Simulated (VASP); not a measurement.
# Na (Fm-3m) in VASP: a series of runs

Runs on Na. Level: PBEsol. Tasks: relaxation of cell and atoms.

All numbers are computed with VASP 6.6.1; they aren't measurements. Logs are shortened: lines on timing, memory, paths and dates and some standing lists are left out, and cuts for length are marked.

## Step 1: The cell of the first run

The structure is cubic, space group Fm-3m (No. 225). The conventional cell has a = 3.047 Å, b = 3.047 Å, c = 3.047 Å, α = 90.00°, β = 90.00°, γ = 90.00°. Within 2.9 Å of Na (site symmetry m-3m) lie 12 Na at 2.15 Å.

This isn't the form of Na at room conditions, which is bcc.

## Step 2: Relaxation of cell and atoms, PBEsol, target pressure 400 GPa, at which the enthalpy is minimised

File INCAR:

```
ALGO     = Normal         # electronic algorithm
EDIFF    = 1E-7           # SCF threshold, eV
EDIFFG   = -0.004         # ionic threshold
ENCUT    = 500            # plane-wave cutoff, eV
GGA      = PS             # functional
GGA_COMPAT= False        
IBRION   = 2              # ionic algorithm
ISIF     = 3              # what is computed and relaxed
ISMEAR   = 0              # smearing method
LASPH    = True           # aspherical terms in the spheres
LCHARG   = False          # write CHGCAR
LREAL    = False          # projectors in reciprocal space
LWAVE    = False          # write WAVECAR
NELM     = 120            # most SCF steps
NELMIN   = 4            
NSW      = 70             # ionic steps
PREC     = Accurate       # precision mode
PSTRESS  = 4000.0       
SIGMA    = 0.1            # smearing width, eV
```

File KPOINTS:

```
k-points
0
Gamma
  22 22 22
```

File POSCAR:

```
Na
1.0
    0.0000000000      1.5235661099      1.5235661099
    1.5235661099      0.0000000000      1.5235661099
    1.5235661099      1.5235661099      0.0000000000
Na
1
Direct
    0.0000000000      0.0000000000      0.0000000000
```

Potentials or basis: VASP PAW PBE potentials, release 64 (Na_pv).

Started as:

```
> cat potpaw_PBE.64/Na_pv/POTCAR > POTCAR
> mpirun -np 1 vasp_std > vasp.out
```

OUTCAR:

```text
EDIFF = 1E-7
   EDIFFG = -0.004
   ENCUT = 500
   GGA = PS
   IBRION = 2
   ISIF = 3
   ISMEAR = 0
   LASPH = True
   LREAL = False
   NELM = 120
   NELMIN = 4
   NSW = 70
   PREC = Accurate
   PSTRESS = 4000.0

 ion  position               nearest neighbor table
   1  0.000  0.000  0.000-

  LATTYP: Found a face centered cubic cell.
 ALAT       =     3.0471322198

  Lattice vectors:

 A1 = (   0.0000000000,   1.5235661099,   1.5235661099)
 A2 = (   1.5235661099,   0.0000000000,   1.5235661099)
 A3 = (   1.5235661099,   1.5235661099,   0.0000000000)

Analysis of symmetry for initial positions (statically):
=====================================================================
 Subroutine PRICEL returns:
 Original cell was already a primitive cell.

 Routine SETGRP: Setting up the symmetry group for a
 face centered cubic supercell.

 Subroutine GETGRP returns: Found 48 space group operations
 (whereof 48 operations were pure point group operations)
 out of a pool of 48 trial point group operations.

The static configuration has the point symmetry O_h .

Analysis of symmetry for dynamics (positions and initial velocities):
=====================================================================
 Subroutine PRICEL returns:
 Original cell was already a primitive cell.

 Routine SETGRP: Setting up the symmetry group for a
 face centered cubic supercell.

 Subroutine GETGRP returns: Found 48 space group operations
 (whereof 48 operations were pure point group operations)
 out of a pool of 48 trial point group operations.

The dynamic configuration has the point symmetry O_h .

 Subroutine INISYM returns: Found 48 space group operations
 (whereof 48 operations are pure point group operations),
 and found     1 'primitive' translations

----------------------------------------------------------------------------------------

                                     Primitive cell

  volume of cell :       7.0732

  direct lattice vectors                    reciprocal lattice vectors
     0.000000000  1.523566110  1.523566110    -0.328177423  0.328177423  0.328177423
     1.523566110  0.000000000  1.523566110     0.328177423 -0.328177423  0.328177423
     1.523566110  1.523566110  0.000000000     0.328177423  0.328177423 -0.328177423

[... 83 lines left out ...]
   EDIFFG = -.4E-02   stopping-criterion for IOM
   NSW    =     70    number of steps for IOM
   IBRION =      2    ionic relax: 0-MD 1-quasi-New 2-CG
   NFREE  =      1    steps in history (QN), initial steepest desc. (CG)
   ISIF   =      3    stress and relaxation
   ISYM   =      2    0-nonsym 1-usesym 2-fastsym
   POTIM  = 0.5000    time-step for ionic-motion
   TEBEG  =    0.0;   TEEND  =   0.0 temperature during run
   PSTRESS= 4000.0 pullay stress
   NELECT =       7.0000    total number of electrons
   NUPDOWN=      -1.0000    fix difference up-down
   EMIN   =  10.00;   EMAX   =-10.00  energy-range for DOS
   EFERMI =   0.00;   METHOD = LEGACY
   ISMEAR =     0;   SIGMA  =   0.10  broadening in eV -4-tet -1-fermi 0-gaus
   EFERMI_NEDOS =   21; number of points for ismear=-14 and -15
   IALGO  =     38    algorithm
   IMIX   =      4    mixing-type and parameters
     AMIX     =   0.40;   BMIX     =  1.00
     AMIX_MAG =   1.60;   BMIX_MAG =  1.00
  volume/ion in A,a.u.               =       7.07        47.73
  Fermi-wavevector in a.u.,A,eV,Ry     =   1.631434  3.082963 36.212958  2.661577
  Thomas-Fermi vector in A             =   2.723571
   LORBIT       =      0    0 simple, 1 ext, 2 COOP (PROOUT), +10 PAW based schemes
   GGA     = PS    functional components
   LHFCALC =     F    Hartree Fock is set to
   AEXX    =    0.0000 exact exchange contribution
   IVDW    =     0    specifies the selected vdW correction
   LEPSILON=     F    determine dielectric tensor
   LRPA    =     F    only Hartree local field effects (RPA)
 conjugate gradient relaxation of ions
 non-spin polarized calculation
 Gauss-broadening in eV      SIGMA  =   0.10
  energy-cutoff  :      500.00
  volume of cell :        7.07
 maximum number of plane-waves:       190
   NGX =  7   NGY =  7   NGZ =  7

--------------------------------------- Ionic step        1  -------------------------------------------

 number of electron       6.9999994 magnetization

 Free energy of the ion-electron system (eV)
  ---------------------------------------------------
  ext. energy  EPLUGINS =         0.00000000
  ---------------------------------------------------
  free energy    TOTEN  =         5.41460156 eV

  energy without entropy =        5.41589199  energy(sigma->0) =        5.41524678

------------------------ aborting loop because EDIFF is reached ----------------------------------------

  FORCE on cell =-STRESS in cart. coord.  units (eV):
  Direction    XX          YY          ZZ          XY          YZ          ZX
  --------------------------------------------------------------------------------------
  -------------------------------------------------------------------------------------
  Total       13.3679443     13.3679443     13.3679443     -0.0000000     -0.0000000      0.0000000
  in kB     3028.0378691   3028.0378691   3028.0378691     -0.0000000     -0.0000000      0.0000000
  external PRESSURE =    -971.9621309 kB  Pullay stress =    4000.0000000 kB
[... 135 lines left out ...]
--------------------------------------- Ionic step        5  -------------------------------------------

 number of electron       7.0000007 magnetization

 Free energy of the ion-electron system (eV)
  ---------------------------------------------------
  ext. energy  EPLUGINS =         0.00000000
  ---------------------------------------------------
  free energy    TOTEN  =         6.96808084 eV

  energy without entropy =        6.96907908  energy(sigma->0) =        6.96857996

 E-fermi :  16.4315     XC(G=0): -13.9611

 val. band max:       16.4249766455   @ k =  -0.2727   0.2727   0.0000
 cond. band min:      16.4781415546   @ k =  -0.2727   0.2727   0.0455
 fundamental gap:      0.0531649091
 Fermi energy:        16.4315160633

 k-point     1 :       0.0000    0.0000    0.0000
  band No.  band energies     occupation
      1     -12.7600      2.00000
      2     -12.7600      2.00000
      3     -12.7600      2.00000
      4       7.4043      2.00000
      5      40.5070      0.00000
      6      40.5070      0.00000
      7      40.5070      0.00000
[... 221 lines left out ...]
 k-point    24 :      -0.4545    0.0455    0.0000
  band No.  band energies     occupation
      1     -17.0329      2.00000
      2     -13.2315      2.00000
      3     -13.1623      2.00000
      4      17.3568      0.00000
      5      19.3440      0.00000
      6      36.1487      0.00000
      7      37.5629      0.00000

 [... further k-points ...]
[... 5 lines left out ...]
  --------------------------------------------------------------------------------------
  -------------------------------------------------------------------------------------
  Total       15.8757141     15.8757141     15.8757141     -0.0000000      0.0000000     -0.0000000
  in kB     4000.0973713   4000.0973713   4000.0973713     -0.0000000      0.0000000     -0.0000000
  external PRESSURE =       0.0973713 kB  Pullay stress =    4000.0000000 kB
[... 20 lines left out ...]
  energy  without entropy=        6.9690790783  energy(sigma->0) =        6.96857996

  enthalpy is  TOTEN    =        22.8434085414 eV   P V=       15.8753276972

 reached required accuracy - stopping structural energy minimisation
```

CONTCAR:

```text
Na
   1.00000000000000
    -0.0000000000000000    1.4704415456483670    1.4704415456483670
     1.4704415456483670    0.0000000000000000    1.4704415456483670
     1.4704415456483670    1.4704415456483670    0.0000000000000000
  Na
     1
Direct
     0.0000000000000000    0.0000000000000000    0.0000000000000000

  0.00000000E+00  0.00000000E+00  0.00000000E+00
```

It took 31 s on 1 thread of Intel Xeon 8481C, shared host; peak memory 0.12 GiB.

What came out:

```
Free energy                                                : 6.9681 eV
Relaxed volume                                             : 6.36 Å³/atom
Relaxed cell                                               : a = 2.080 Å, b = 2.080 Å, c = 2.080 Å, α = 60.00°, β = 60.00°, γ = 60.00°
Space group after relaxing (to 0.1 Å)                      : Fm-3m (No. 225)
Energy change on relaxing (the run minimises the enthalpy) : +1553.5 meV/atom
Ionic steps                                                : 5
Pressure after relaxing                                    : 400.0 GPa
Band gap on the k mesh                                     : zero (an odd number of electrons rules out a gap without spin polarisation)
```

Step by step:
```tsv
step	energy change (eV)	largest force (eV/Å)	pressure (GPa)	volume (Å³)
1	0.0000	0.0000	302.80	7.07
2	16.4472	0.0000	1697.07	3.53
3	1.1570	0.0000	374.34	6.52
4	1.4618	0.0000	394.02	6.40
5	1.5535	0.0000	400.01	6.36
```

Final structure:
```yaml
crystal:
  lattice:
    - [0.00000, 1.47044, 1.47044]
    - [1.47044, 0.00000, 1.47044]
    - [1.47044, 1.47044, 0.00000]
  atoms:
    - { symbol: Na, position: [0.00000, 0.00000, 0.00000] }
```

Levels at points of the mesh, in eV from the Fermi level:
| k point | band 1 | band 2 | band 3 | band 4 | band 5 | band 6 | band 7 |
| --- | --- | --- | --- | --- | --- | --- | --- |
| (0.00, 0.00, 0.00) | -29.19 | -29.19 | -29.19 | -9.03 | 24.08 | 24.08 | 24.08 |
| (0.50, 0.00, 0.00) | -33.53 | -29.59 | -29.59 | 1.76 | 1.92 | 21.02 | 25.73 |
| (0.50, 0.50, 0.00) | -33.00 | -30.45 | -30.45 | 0.68 | 6.50 | 8.65 | 22.32 |

Caveat: the cell is relaxed towards a set pressure, so the run minimises the enthalpy, not the energy; atoms lie so close that the PAW spheres overlap strongly, which falsifies energies and pressures; the PAW data sets were made with another functional, which shifts forces and pressure a little.

## Step 3: Relaxation of cell and atoms, PBEsol, target pressure 300 GPa, at which the enthalpy is minimised

File INCAR:

```
  PREC = Accurate
  ENCUT = 500
  EDIFF = 1E-7
  ISMEAR = 0
  SIGMA = 0.1
  LREAL = False
  LASPH = True
  NELM = 120
  ALGO = Normal
  ISIF = 3
  LWAVE = False
  LCHARG = False
  GGA = PS
  IBRION = 2
  NSW = 70
  EDIFFG = -0.004
  PSTRESS = 3000.0
  GGA_COMPAT = False
  NELMIN = 4
```

File KPOINTS:

```
regular mesh
0
Gamma
  22 22 22
```

POSCAR is that of step 2.

Potentials or basis: VASP PAW PBE potentials, release 64 (Na_pv).

Started as:

```
> cat potpaw_PBE.64/Na_pv/POTCAR > POTCAR
> mpirun -np 1 vasp_std > vasp.out
```

OUTCAR:

```text
PREC = Accurate
   ENCUT = 500
   EDIFF = 1E-7
   ISMEAR = 0
   LREAL = False
   LASPH = True
   NELM = 120
   ISIF = 3
   GGA = PS
   IBRION = 2
   NSW = 70
   EDIFFG = -0.004
   PSTRESS = 3000.0
   NELMIN = 4

 ion  position               nearest neighbor table
   1  0.000  0.000  0.000-

  LATTYP: Found a face centered cubic cell.
 ALAT       =     3.0471322198

  Lattice vectors:

 A1 = (   0.0000000000,   1.5235661099,   1.5235661099)
 A2 = (   1.5235661099,   0.0000000000,   1.5235661099)
 A3 = (   1.5235661099,   1.5235661099,   0.0000000000)

Analysis of symmetry for initial positions (statically):
=====================================================================
 Subroutine PRICEL returns:
 Original cell was already a primitive cell.

 Routine SETGRP: Setting up the symmetry group for a
 face centered cubic supercell.

 Subroutine GETGRP returns: Found 48 space group operations
 (whereof 48 operations were pure point group operations)
 out of a pool of 48 trial point group operations.

The static configuration has the point symmetry O_h .

Analysis of symmetry for dynamics (positions and initial velocities):
=====================================================================
 Subroutine PRICEL returns:
 Original cell was already a primitive cell.

 Routine SETGRP: Setting up the symmetry group for a
 face centered cubic supercell.

 Subroutine GETGRP returns: Found 48 space group operations
 (whereof 48 operations were pure point group operations)
 out of a pool of 48 trial point group operations.

The dynamic configuration has the point symmetry O_h .

 Subroutine INISYM returns: Found 48 space group operations
 (whereof 48 operations are pure point group operations),
 and found     1 'primitive' translations

[... 114 lines left out ...]
  Fermi-wavevector in a.u.,A,eV,Ry     =   1.631434  3.082963 36.212958  2.661577
  Thomas-Fermi vector in A             =   2.723571
   LORBIT       =      0    0 simple, 1 ext, 2 COOP (PROOUT), +10 PAW based schemes
   GGA     = PS    functional components
   LHFCALC =     F    Hartree Fock is set to
   AEXX    =    0.0000 exact exchange contribution
   IVDW    =     0    specifies the selected vdW correction
   LEPSILON=     F    determine dielectric tensor
   LRPA    =     F    only Hartree local field effects (RPA)
 conjugate gradient relaxation of ions
 non-spin polarized calculation
 Gauss-broadening in eV      SIGMA  =   0.10
  energy-cutoff  :      500.00
  volume of cell :        7.07
 maximum number of plane-waves:       190
   NGX =  7   NGY =  7   NGZ =  7

--------------------------------------- Ionic step        1  -------------------------------------------

 number of electron       6.9999994 magnetization

 Free energy of the ion-electron system (eV)
  ---------------------------------------------------
  ext. energy  EPLUGINS =         0.00000000
  ---------------------------------------------------
  free energy    TOTEN  =         5.41460156 eV

  energy without entropy =        5.41589199  energy(sigma->0) =        5.41524678

------------------------ aborting loop because EDIFF is reached ----------------------------------------

  FORCE on cell =-STRESS in cart. coord.  units (eV):
  Direction    XX          YY          ZZ          XY          YZ          ZX
  --------------------------------------------------------------------------------------
  -------------------------------------------------------------------------------------
  Total       13.3679443     13.3679443     13.3679443     -0.0000000     -0.0000000      0.0000000
  in kB     3028.0378691   3028.0378691   3028.0378691     -0.0000000     -0.0000000      0.0000000
  external PRESSURE =      28.0378691 kB  Pullay stress =    3000.0000000 kB
[... 61 lines left out ...]
--------------------------------------- Ionic step        3  -------------------------------------------

 number of electron       6.9999994 magnetization

 Free energy of the ion-electron system (eV)
  ---------------------------------------------------
  ext. energy  EPLUGINS =         0.00000000
  ---------------------------------------------------
  free energy    TOTEN  =         5.36761868 eV

  energy without entropy =        5.36890358  energy(sigma->0) =        5.36826113

 E-fermi :  14.3076     XC(G=0): -13.2851

 val. band max:       14.3047863431   @ k =  -0.3182   0.2273   0.0000
 cond. band min:      14.3358472525   @ k =  -0.2273   0.3182   0.0909
 fundamental gap:      0.0310609093
 Fermi energy:        14.3076431182

 k-point     1 :       0.0000    0.0000    0.0000
  band No.  band energies     occupation
      1     -14.0548      2.00000
      2     -14.0548      2.00000
      3     -14.0548      2.00000
      4       5.5584      2.00000
      5      37.5889      0.00000
      6      37.5889      0.00000
      7      37.5889      0.00000
[... 221 lines left out ...]
 k-point    24 :      -0.4545    0.0455    0.0000
  band No.  band energies     occupation
      1     -17.4910      2.00000
      2     -14.4377      2.00000
      3     -14.3828      2.00000
      4      15.1132      0.00000
      5      17.1587      0.00000
      6      33.4982      0.00000
      7      34.8421      0.00000

 [... further k-points ...]
[... 5 lines left out ...]
  --------------------------------------------------------------------------------------
  -------------------------------------------------------------------------------------
  Total       13.2905104     13.2905104     13.2905104      0.0000000     -0.0000000      0.0000000
  in kB     2999.9046335   2999.9046335   2999.9046335      0.0000000     -0.0000000      0.0000000
  external PRESSURE =      -0.0953665 kB  Pullay stress =    3000.0000000 kB
[... 20 lines left out ...]
  energy  without entropy=        5.3689035764  energy(sigma->0) =        5.36826113

  enthalpy is  TOTEN    =        18.6585516253 eV   P V=       13.2909329464

 reached required accuracy - stopping structural energy minimisation
```

It took 15 s on 1 thread of Intel Xeon 8481C, shared host; peak memory 0.12 GiB.

Results:

- Free energy: 5.3676 eV
- Relaxed volume: 7.10 Å³/atom
- Relaxed cell: a = 2.157 Å, b = 2.157 Å, c = 2.157 Å, α = 60.00°, β = 60.00°, γ = 60.00°
- Space group after relaxing (to 0.1 Å): Fm-3m (No. 225)
- Energy change on relaxing (the run minimises the enthalpy): -47.0 meV/atom
- Ionic steps: 3
- Pressure after relaxing: 300.0 GPa
- Band gap on the k mesh: zero (an odd number of electrons rules out a gap without spin polarisation)

Step by step:
| step | energy change (eV) | largest force (eV/Å) | pressure (GPa) | volume (Å³) |
| --- | --- | --- | --- | --- |
| 1 | 0.0000 | 0.0000 | 302.80 | 7.07 |
| 2 | -0.2353 | 0.0000 | 288.82 | 7.20 |
| 3 | -0.0470 | 0.0000 | 299.99 | 7.10 |

Final structure:
```
Na
1.0
     0.00000    1.52536    1.52536
     1.52536    0.00000    1.52536
     1.52536    1.52536    0.00000
Na
1
Direct
  0.00000 0.00000 0.00000
```

Levels at points of the mesh, in eV from the Fermi level:
```csv
k point,band 1,band 2,band 3,band 4,band 5,band 6,band 7
"(0.00, 0.00, 0.00)",-28.36,-28.36,-28.36,-8.75,23.28,23.28,23.28
"(0.50, 0.00, 0.00)",-31.85,-28.69,-28.69,1.50,2.00,20.44,20.44
"(0.50, 0.50, 0.00)",-31.44,-29.38,-29.38,1.30,5.89,8.96,20.90
```

Caveat: the cell is relaxed towards a set pressure, so the run minimises the enthalpy, not the energy; the PAW data sets were made with another functional, which shifts forces and pressure a little.

The gap in the log of VASP goes by the Fermi energy; the results here count the filled bands.